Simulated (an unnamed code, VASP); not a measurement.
## One calculation of Ga2P, two programs

```xyz
6
Lattice="5.1590 0.0000 0.0000 0.0000 6.2777 0.0000 0.0000 0.0000 3.7311" Properties=species:S:1:pos:R:3 pbc="T T T"
Ga    1.0255    2.3758    0.0000
Ga    4.1336    3.9018    0.0000
Ga    3.6050    0.7630    1.8656
Ga    1.5540    5.5147    1.8656
P     0.0000    0.0000    0.0000
P     2.5795    3.1388    1.8656
```

Alike in both runs: functional PBE; k mesh 8 × 6 × 10; occupations gaussian, width 0.1 eV; no spin polarisation.

The unnamed code relaxed the structure, and its values are those at the end. VASP's run is a single point on that final structure, the one shown.

```csv
,VASP,unnamed code
version,VASP 6.6.1,unnamed code
potentials or method,"VASP PAW PBE potentials, release 64 (Ga_d, P)","scalar-relativistic, plane waves, PAW"
plane-wave cutoff (eV),520,420
valence electrons in the cell,62,62
```

|  | VASP | unnamed code | unnamed code less VASP |
| --- | --- | --- | --- |
| gap on the k mesh at the Fermi level (eV) | none | none | - |
| pressure (GPa) | 0.1 | 0.0 | -0.07 |

A gap of «none» marks a metal or a gap that the smearing closes.

Cost of the runs:

|  | unnamed code | VASP |
| --- | --- | --- |
| wall time | 6.3 min | not given |
| run on | 1 thread | 1 core |
| processor | Arm Neoverse N1 | AMD EPYC 9R45 (Zen 5) |
| launch command | `dft run input.yaml --threads 1 --pin off --max-ram 2560MiB --backend cpu --events-out ev --progress --plain --runs-dir out` | `mpirun -np 1 vasp_std > vasp.out` |

Each time is that of a single run on a host shared with other jobs, which can slow it. The unnamed code's time covers its whole relaxation, of 5 steps. The unnamed code was a development build.
